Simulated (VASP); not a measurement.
# MgSi7O15 (a cell with a defect) in VASP: notebook

The runs below take MgSi7O15 (a cell with a defect) through single point, with PBE, LDA.

All numbers are computed with VASP 6.6.1; they aren't measurements. Logs are shortened: lines on timing, memory, paths and dates and some standing lists are left out, and cuts for length are marked.

### 1 The cell of the first run

The cell holds a defect, 23 atoms: a = 8.726 Å, b = 8.726 Å, c = 7.186 Å, α = 65.69°, β = 65.69°, γ = 48.63°.

### 2 Single point, PBE, collinear spin

Input file INCAR:

```
ALGO = Normal
EDIFF = 1E-6
ENCUT = 520
GGA = PE
GGA_COMPAT = False
ISIF = 2
ISMEAR = -1
ISPIN = 2
LASPH = True
LCHARG = False
LORBIT = 11
LREAL = False
LWAVE = False
MAGMOM = 0 0 0 0.09 0 0 0 0 0 0 0 0.06 0 0 0 0 0.01 0 0 0.01 0.05 0 0.06
NBANDS = 81
NELECT = 121.0
NELM = 200
NUPDOWN = 1.0
PREC = Accurate
SIGMA = 0.01
```

Input file KPOINTS:

```
k-points
0
Gamma
  1 1 1
```

Input file POSCAR:

```
MgSi7O15
1.0
    0.0000000000      5.0813926894      7.0944098913
    5.0813926894      0.0000000000      7.0944098913
    5.0813926894      5.0813926894      0.0000000000
Si Mg O
7 1 15
Direct
    0.2455141532      0.2534236605      0.4516474139
    0.7358356467      0.7517457441      0.9552961389
    0.0511963573      0.6815457554      0.1407883081
    0.5906420167      0.1625659783      0.6022200224
    0.4144833037      0.8376948694      0.3599138407
    0.9439211068      0.3069635216      0.8916695071
    0.0084605874     -0.0020865779      0.2994906789
    0.5133316604      0.5127968556      0.7915430578
    0.1298081716      0.2141327160      0.6892748580
    0.5301262200      0.7806899986      0.1253502072
    0.9711398511      0.8561903781      0.2597509643
    0.4338476249      0.2509816465      0.4582565743
    0.8508983143      0.7836794036      1.0483744146
    0.2002320010      0.8544414302      0.4192180261
    0.7487285127      0.3209728179      0.9108900473
    0.0582064930      0.1407707463      0.0913296338
    0.5538445547      0.6660032479      0.5271185228
    0.3459934579      0.0719247989      0.3350541421
    0.8914906310      0.5297937724      0.8833144750
    0.2521390351      0.6247011655      0.9647051211
    0.7952836573      0.1527049955      0.4527598132
    0.0815514617      0.4783668290      0.3258328653
    0.6552329016      0.9347787556      0.7468739643
```

Potentials or basis: VASP PAW PBE potentials, release 64 (Si, Mg, O).

Started as:

```
$ cat potpaw_PBE.64/Si/POTCAR potpaw_PBE.64/Mg/POTCAR potpaw_PBE.64/O/POTCAR > POTCAR
$ mpirun -np 1 vasp_gam > vasp.out
```

OUTCAR:

```text
EDIFF = 1E-6
   ENCUT = 520
   GGA = PE
   ISIF = 2
   ISMEAR = -1
   ISPIN = 2
   LASPH = True
   LORBIT = 11
   LREAL = False
   NELECT = 121.0
   NELM = 200
   NUPDOWN = 1.0
   PREC = Accurate

 ion  position               nearest neighbor table
   1  0.246  0.253  0.452-   9 1.62  22 1.62  18 1.62  12 1.65   4 3.11   3 3.11   5 3.14   6 3.14

   2  0.736  0.752  0.955-  13 1.62  10 1.62  19 1.62  23 1.64   5 3.03   3 3.14
   3  0.051  0.682  0.141-  20 1.57  13 1.64  22 1.65  11 1.65   1 3.11   2 3.14
   4  0.591  0.163  0.602-  21 1.63  23 1.63  12 1.63   7 3.03   1 3.11
   5  0.414  0.838  0.360-  17 1.57  14 1.65  10 1.65  18 1.66   7 2.99   2 3.03   1 3.14   8 3.18

   6  0.944  0.307  0.892-  15 1.57   9 1.64  16 1.65  19 1.66   7 3.00   1 3.14   8 3.18
   7  0.008  0.998  0.299-  11 1.62  16 1.62  14 1.62  21 1.65   5 2.99   6 3.00   4 3.03
   8  0.513  0.513  0.792-  20 1.85  15 1.87  17 1.87   6 3.18   5 3.18
   9  0.130  0.214  0.689-   1 1.62   6 1.64
  10  0.530  0.781  0.125-   2 1.62   5 1.65
  11  0.971  0.856  0.260-   7 1.62   3 1.65
  12  0.434  0.251  0.458-   4 1.63   1 1.65
  13  0.851  0.784  0.048-   2 1.62   3 1.64
  14  0.200  0.854  0.419-   7 1.62   5 1.65
  15  0.749  0.321  0.911-   6 1.57   8 1.87
  16  0.058  0.141  0.091-   7 1.62   6 1.65
  17  0.554  0.666  0.527-   5 1.57   8 1.87
  18  0.346  0.072  0.335-   1 1.62   5 1.66
  19  0.891  0.530  0.883-   2 1.62   6 1.66
  20  0.252  0.625  0.965-   3 1.57   8 1.85
  21  0.795  0.153  0.453-   4 1.63   7 1.65
  22  0.082  0.478  0.326-   1 1.62   3 1.65
  23  0.655  0.935  0.747-   4 1.63   2 1.64

  LATTYP: Found a body centered tetragonal cell.
 ALAT       =     7.1861744571
 C/A-ratio  =     1.9744608021

  Lattice vectors:

 A1 = (  -5.0813926894,   0.0000000000,   7.0944098913)
 A2 = (   5.0813926894,   0.0000000000,   7.0944098913)
 A3 = (   0.0000000000,   5.0813926894,  -7.0944098913)

Analysis of symmetry for initial positions (statically):
=====================================================================
 Subroutine PRICEL returns:
 Original cell was already a primitive cell.

 Routine SETGRP: Setting up the symmetry group for a
 body centered tetragonal supercell.

 Subroutine GETGRP returns: Found  1 space group operations
 (whereof  1 operations were pure point group operations)
 out of a pool of 16 trial point group operations.

The static configuration has the point symmetry C_1 .

Analysis of symmetry for dynamics (positions and initial velocities):
=====================================================================
 Subroutine PRICEL returns:
 Original cell was already a primitive cell.

 Routine SETGRP: Setting up the symmetry group for a
 body centered tetragonal supercell.

 Subroutine GETGRP returns: Found  1 space group operations
 (whereof  1 operations were pure point group operations)
 out of a pool of 16 trial point group operations.

The dynamic configuration has the point symmetry C_1 .

Analysis of structural, dynamic, and magnetic symmetry:
=====================================================================
 Subroutine PRICEL returns:
 Original cell was already a primitive cell.

 Routine SETGRP: Setting up the symmetry group for a
 body centered tetragonal supercell.

 Subroutine GETGRP returns: Found  1 space group operations
 (whereof  1 operations were pure point group operations)
 out of a pool of 16 trial point group operations.

The overall configuration has the point symmetry C_1 .

 Subroutine INISYM returns: Found  1 space group operations
 (whereof  1 operations are pure point group operations),
 and found     1 'primitive' translations

----------------------------------------------------------------------------------------

                                     Primitive cell

  volume of cell :     366.3632

[... 82 lines left out ...]

 Found      1 irreducible k-points:

 Following reciprocal coordinates:
            Coordinates               Weight
  0.000000  0.000000  0.000000      1.000000
   k-points           NKPTS =      1   k-points in BZ     NKDIM =      1   number of bands    NBANDS=     81
   number of dos      NEDOS =    301   number of ions     NIONS =     23
   total plane-waves  NPLWV = 264600
   dimension x,y,z NGX =    70 NGY =   70 NGZ =   54
   dimension x,y,z NGXF=   140 NGYF=  140 NGZF=  108
   ions per type =               7   1  15
   NGX,Y,Z   is equivalent  to a cutoff of  13.34, 13.34, 12.49 a.u.
   NGXF,Y,Z  is equivalent  to a cutoff of  26.67, 26.67, 24.98 a.u.
 SYSTEM =  unknown system
   PREC   = accura    normal or accurate (medium, high low for compatibility)
   ISTART =      0    job   : 0-new  1-cont  2-samecut
   ICHARG =      2    charge: 1-file 2-atom 10-const
   ISPIN  =      2    spin polarized calculation?
   LNONCOLLINEAR =      F non collinear calculations
   LSORBIT =      F    spin-orbit coupling
   LASPH  =      T    aspherical Exc in radial PAW
   ENCUT  =  520.0 eV  38.22 Ry    6.18 a.u.  16.23 16.23 13.36*2*pi/ulx,y,z
   NELM   =    200;   NELMIN=  2; NELMDL= -5     # of ELM steps
   EDIFF  = 0.1E-05   stopping-criterion for ELM
   LREAL  =      F    real-space projection
   EDIFFG = 0.1E-04   stopping-criterion for IOM
   NSW    =      0    number of steps for IOM
   IBRION =     -1    ionic relax: 0-MD 1-quasi-New 2-CG
   NFREE  =      0    steps in history (QN), initial steepest desc. (CG)
   ISIF   =      2    stress and relaxation
   ISYM   =      2    0-nonsym 1-usesym 2-fastsym
   POTIM  = 0.5000    time-step for ionic-motion
   TEBEG  =    0.0;   TEEND  =   0.0 temperature during run
   PSTRESS=    0.0 pullay stress
   NELECT =     121.0000    total number of electrons
   NUPDOWN=       1.0000    fix difference up-down
   EMIN   =  10.00;   EMAX   =-10.00  energy-range for DOS
   EFERMI =   0.00;   METHOD = LEGACY
   ISMEAR =    -1;   SIGMA  =   0.01  broadening in eV -4-tet -1-fermi 0-gaus
   EFERMI_NEDOS =   21; number of points for ismear=-14 and -15
   IALGO  =     38    algorithm
   IMIX   =      4    mixing-type and parameters
     AMIX     =   0.40;   BMIX     =  1.00
     AMIX_MAG =   1.60;   BMIX_MAG =  1.00
  volume/ion in A,a.u.               =      15.93       107.49
  Fermi-wavevector in a.u.,A,eV,Ry     =   1.131617  2.138446 17.423028  1.280556
  Thomas-Fermi vector in A             =   2.268316
   LORBIT       =     11    0 simple, 1 ext, 2 COOP (PROOUT), +10 PAW based schemes
   GGA     = PE    functional components
   LHFCALC =     F    Hartree Fock is set to
   AEXX    =    0.0000 exact exchange contribution
   IVDW    =     0    specifies the selected vdW correction
   LEPSILON=     F    determine dielectric tensor
   LRPA    =     F    only Hartree local field effects (RPA)
 spin polarized calculation
  energy-cutoff  :      520.00
  volume of cell :      366.36
 maximum number of plane-waves:      4932
 NGX is ok and might be reduce to    70

 number of electron     120.9999999 magnetization       1.0000746

 Free energy of the ion-electron system (eV)
  ---------------------------------------------------
  ext. energy  EPLUGINS =         0.00000000
  ---------------------------------------------------
  free energy    TOTEN  =      -171.79728187 eV

  energy without entropy =     -171.79728187  energy(sigma->0) =     -171.79728187

 E-fermi :   0.1631     XC(G=0):  -8.0448

 val. band max:        0.7304606308   @ k =   0.0000   0.0000   0.0000
 cond. band min:       2.5038992888   @ k =   0.0000   0.0000   0.0000
 fundamental gap:      1.7734386580
 Fermi energy:         1.0312423725

 spin component 1

 k-point     1 :       0.0000    0.0000    0.0000
  band No.  band energies     occupation
      1     -19.9043      1.00000
      2     -19.2072      1.00000
      3     -19.1845      1.00000
      4     -19.0817      1.00000
      5     -18.8358      1.00000
      6     -18.7939      1.00000
[... 64 lines left out ...]
     71       8.7040      0.00000
     72       8.8735      0.00000
 Fermi energy:         0.1631486246

 spin component 2

 k-point     1 :       0.0000    0.0000    0.0000
  band No.  band energies     occupation
      1     -19.8639      1.00000
      2     -19.1669      1.00000
      3     -19.1493      1.00000
      4     -19.0216      1.00000
      5     -18.8318      1.00000
      6     -18.7900      1.00000
[... 64 lines left out ...]
     71       8.7527      0.00000
     72       8.8822      0.00000
 [bands above 72 left out]

------------------------ aborting loop because EDIFF is reached ----------------------------------------

  FORCE on cell =-STRESS in cart. coord.  units (eV):
  Direction    XX          YY          ZZ          XY          YZ          ZX
  --------------------------------------------------------------------------------------
  -------------------------------------------------------------------------------------
  Total        6.6314099     10.9794866     10.1498418     -0.3862404      0.3811418     -3.4409135
  in kB       29.0004451     48.0154303     44.3872324     -1.6891044      1.6668071    -15.0477839
  external PRESSURE =      40.4677026 kB  Pullay stress =       0.0000000 kB

 VOLUME and BASIS-vectors are now :
 -----------------------------------------------------------------------------
  energy-cutoff  :      520.00
  volume of cell :      366.36
      direct lattice vectors                 reciprocal lattice vectors
     0.000000000  5.081392689  7.094409891    -0.098398221  0.098398221  0.070478025
     5.081392689  0.000000000  7.094409891     0.098398221 -0.098398221  0.070478025
     5.081392689  5.081392689  0.000000000     0.098398221  0.098398221 -0.070478025

 POSITION                                       TOTAL-FORCE (eV/Angst)
 -----------------------------------------------------------------------------------
      3.58274      3.54255      3.53967        -0.020622     -0.040874     -0.010291
      8.67415      8.59330     10.55351        -0.024383      0.002753      0.003024
      4.17860      0.97555      5.19837         0.069811     -0.044253     -0.050125
      3.88618      6.06140      5.34357        -0.053034     -0.015796     -0.006503
      6.08552      3.93502      8.88347        -0.038487     -0.059021     -0.001935
      6.09073      9.32736      8.87429        -0.027957      0.050605      0.089995
[... 15 lines left out ...]
      4.08645      2.07008      3.97229         0.001179      0.015708      0.010774
      8.54514      7.12466     11.28019         0.024580     -0.001155      0.009791
 -----------------------------------------------------------------------------------
    total drift:                               -0.001211      0.000213      0.001367

  FREE ENERGIE OF THE ION-ELECTRON SYSTEM (eV)
  ---------------------------------------------------
  free  energy   TOTEN  =      -171.7972818695 eV

  energy  without entropy=     -171.7972818695  energy(sigma->0) =     -171.79728187

 total charge

# of ion       s       p       d       tot
------------------------------------------
    1        0.643   0.989   0.000   1.632
    2        0.643   0.989   0.000   1.632
    3        0.648   0.997   0.000   1.645
    4        0.688   0.921   0.000   1.609
    5        0.655   0.994   0.000   1.649
    6        0.653   0.997   0.000   1.650
[... 15 lines left out ...]
   22        1.548   3.692   0.000   5.240
   23        1.552   3.670   0.000   5.222
--------------------------------------------------
tot         28.020  62.081   0.085  90.187

 magnetization (x)

# of ion       s       p       d       tot
------------------------------------------
    1        0.002   0.001   0.000   0.003
    2        0.001   0.001   0.000   0.001
    3        0.001   0.001   0.000   0.001
    4        0.093   0.133   0.000   0.226
    5        0.001   0.000   0.000   0.001
    6        0.001   0.000   0.000   0.001
[... 15 lines left out ...]
   22        0.000   0.001   0.000   0.001
   23        0.006   0.052   0.000   0.058
--------------------------------------------------
tot          0.140   0.299   0.002   0.441
```

Wall time 3.5 min (1 thread of Intel Xeon 8481C, shared host); peak memory 0.74 GiB.

What came out:

```
Free energy                                           : -171.7973 eV
Largest force                                         : 0.122 eV/Å
Net moment                                            : 1.00 μB per cell
Site moments                                          : Si +0.00, +0.23, +0.01 (each value once); Mg +0.01; O +0.00, +0.05, +0.01, +0.04, +0.06 (each value once) μB
Valence electrons inside the program's atomic spheres : Si 1.63, 1.65, 1.61 (each value once); Mg 0.44; O 5.25, 5.23, 5.24, 5.22, 5.17, 5.16, 5.18 (each value once)
```

Forces in eV/Å, atoms in the order of the input:
```
Si  -0.021 -0.041 -0.010
Si  -0.024  0.003  0.003
Si   0.070 -0.044 -0.050
Si  -0.053 -0.016 -0.007
Si  -0.038 -0.059 -0.002
Si  -0.028  0.051  0.090
Si   0.003  0.014 -0.019
Mg   0.030  0.003  0.023
O    0.039  0.003 -0.005
O    0.041  0.001  0.009
O   -0.019 -0.011  0.007
O    0.028  0.039  0.030
O    0.015  0.038  0.008
O    0.004  0.014  0.004
O    0.017 -0.090 -0.071
O    0.000 -0.020  0.000
O   -0.002  0.098 -0.066
O    0.010 -0.004  0.006
O   -0.010 -0.016 -0.003
O   -0.107  0.017  0.056
O    0.021  0.007 -0.026
O    0.001  0.016  0.011
O    0.025 -0.001  0.010
```

Caveat: the k points lie up to 0.98 Å⁻¹ apart, too coarse for converged energies, forces and pressures; the cell carries a net charge on a neutralising background, which shifts energy and pressure; the cell is charged against a uniform background, so pressure and absolute levels hang on convention; the total moment is fixed, so each spin has its own Fermi level and the state may be an excited one.

### 3 Single point, PBE, collinear spin

Input file INCAR:

```
ALGO = Normal
EDIFF = 1E-6
ENCUT = 520
GGA = PE
GGA_COMPAT = False
ISIF = 2
ISMEAR = -1
ISPIN = 2
LASPH = True
LCHARG = True
LELF = True
LORBIT = 11
LREAL = False
LVHAR = True
LWAVE = False
MAGMOM = 0 0 0 0 0 0 0 0 0.04 0.02 0 0.01 0.01 0.01 0.3 0.03 0.23 0.06 0 0.08 0 0.02 0
NBANDS = 81
NELECT = 119.0
NELM = 200
NUPDOWN = 1.0
PREC = Accurate
SIGMA = 0.01
```

KPOINTS is that of step 2.

Input file POSCAR:

```
MgSi7O15
1.0
    0.0000000000      5.0813926894      7.0944098913
    5.0813926894      0.0000000000      7.0944098913
    5.0813926894      5.0813926894      0.0000000000
Si Mg O
7 1 15
Direct
    0.2476153524      0.2427708395      0.4376487198
    0.7601998706      0.7326515241      0.9560044097
    0.0275075056      0.7016604882      0.1680745525
    0.6799715889      0.0352483114      0.5151422876
    0.4121399679      0.8380277541      0.3480556239
    0.9586712611      0.3070266838      0.8813267276
    0.0079009300     -0.0014130131      0.3121266851
    0.4702585125      0.6093703197      0.8312316716
    0.1344219488      0.2081930829      0.6795594587
    0.5619301579      0.7477798811      0.1338427445
    0.8971276815      0.8805910804      0.3281039846
    0.4673351254      0.1922756733      0.4324733107
    0.8581324135      0.7924467013      1.0402039387
    0.2162466357      0.8252260973      0.4055651104
    0.7397897662      0.3664380502      0.8796686497
    0.0460636140      0.1241797892      0.0856506267
    0.5261482057      0.7186823113      0.5417767778
    0.3067527013      0.0869830821      0.3107204781
    0.9356190504      0.5036024136      0.8971009704
    0.2205968454      0.7052359873      1.0303054414
    0.7951450676      0.1402869886      0.4759616735
    0.0883537328      0.4816853629      0.3269162523
    0.6679016665      0.8984835051      0.7446572625
```

Potentials or basis: VASP PAW PBE potentials, release 64 (Si, Mg, O).

Started as:

```
$ cat potpaw_PBE.64/Si/POTCAR potpaw_PBE.64/Mg/POTCAR potpaw_PBE.64/O/POTCAR > POTCAR
$ mpirun -np 1 vasp_gam > vasp.out
```

Wall time 3.1 min (1 thread of Intel Xeon (Emerald Rapids), shared host); peak memory 0.76 GiB.

It converged, with:

```yaml
Free_energy: -174.4156 eV
Largest_force: 0.177 eV/Å
Net_moment: 1.00 μB per cell
Site_moments: Si -0.00, +0.00, -0.01 (each value once); Mg -0.01; O +0.04, +0.01, +0.00, +0.31, +0.23, +0.06, +0.09, +0.02 (each value once) μB
Valence_electrons_inside_the_program's_atomic_spheres: Si 1.59, 1.60, 1.61, 1.62 (each value once); Mg 0.38; O 5.22, 5.21, 5.18, 5.05, 5.24, 5.08, 5.20, 5.13, 5.17, 5.23 (each value once)
```

Forces in eV/Å, atoms in the order of the input:
```
Si   0.058 -0.019  0.042
Si   0.024 -0.007 -0.010
Si   0.039 -0.047 -0.012
Si   0.027 -0.009 -0.055
Si  -0.174 -0.025 -0.019
Si  -0.028 -0.003  0.064
Si  -0.011  0.040 -0.043
Mg   0.003  0.017 -0.011
O    0.025 -0.001  0.014
O    0.084  0.021  0.022
O   -0.005 -0.005  0.013
O   -0.012  0.003 -0.021
O   -0.006  0.026  0.005
O    0.022 -0.026  0.059
O    0.024 -0.052 -0.025
O    0.010 -0.021 -0.009
O    0.068  0.073 -0.053
O   -0.019  0.008 -0.026
O   -0.010 -0.006  0.005
O   -0.083  0.008  0.046
O    0.019  0.000  0.039
O   -0.021  0.020 -0.019
O   -0.033  0.005 -0.005
```

Caveat: the k points lie up to 0.98 Å⁻¹ apart, too coarse for converged energies, forces and pressures; the cell carries a net charge on a neutralising background, which shifts energy and pressure; the cell is charged against a uniform background, so pressure and absolute levels hang on convention; the total moment is fixed, so each spin has its own Fermi level and the state may be an excited one.

[end of part 1 of 3]
